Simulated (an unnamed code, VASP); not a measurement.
**One calculation of C21O, two programs**

```
C O
1.0
     5.03042    0.00000    0.00000
     0.00000    3.55705    0.00000
     0.00000    0.00000   23.42514
C O
21 1
Cartesian
  1.2576 0.0000 4.0000
  3.7728 0.0000 4.0000
  0.0000 0.8893 4.0000
  2.5152 0.8893 4.0000
  0.0000 1.7785 5.2576
  2.5152 1.7785 5.2576
  1.2576 2.6678 5.2576
  3.7728 2.6678 5.2576
  1.2576 0.0085 6.5119
  3.7728 0.0085 6.5119
  0.0000 0.8808 6.5119
  2.5152 0.8808 6.5119
  0.0000 1.8122 7.8044
  2.5152 1.8122 7.8044
  1.2576 2.6341 7.8044
  3.7728 2.6341 7.8044
  1.2576 0.1020 8.8751
  3.7728 0.1020 8.8751
  0.0000 0.7873 8.8751
  2.5152 0.7873 8.8751
  1.2576 1.8805 13.4251
  1.2576 1.8805 12.2751
```

Alike in both runs: task single point; functional PBE; dispersion D3(BJ); k mesh 5 × 8 × 1; occupations gaussian, width 0.05 eV; no spin polarisation.

```csv
,VASP,unnamed code
version,VASP 6.6.1,unnamed code
potentials or method,"VASP PAW PBE potentials, release 64 (C, O)","scalar-relativistic, plane waves, PAW"
plane-wave cutoff (eV),520,420
valence electrons in the cell,90,90
```

|  | VASP | unnamed code | unnamed code less VASP |
| --- | --- | --- | --- |
| gap on the k mesh at the Fermi level (eV) | none | none | - |
| rms of the force components (eV/Å) | 1.138 | 1.166 | +0.0276 |
| work function, face that differs most (eV) | 5.67 | 5.71 | +0.041 |

A gap of «none» marks a metal or a gap that the smearing closes. The unnamed code's warnings: xc potential rough in thin density.

Noted on VASP's run: the standard files for N, O and F lose accuracy on very short bonds.

Cost of the runs:

- unnamed code: 69 s of wall time on 2 threads of an Arm Neoverse N1, started by `dft run input.yaml --threads 2 --pin off --max-ram 6144MiB --backend cpu --events-out ev --progress --plain --runs-dir out`.

Each time is that of a single run on a host shared with other jobs, which can slow it. A time includes anything else that the run computed. The unnamed code was a development build.
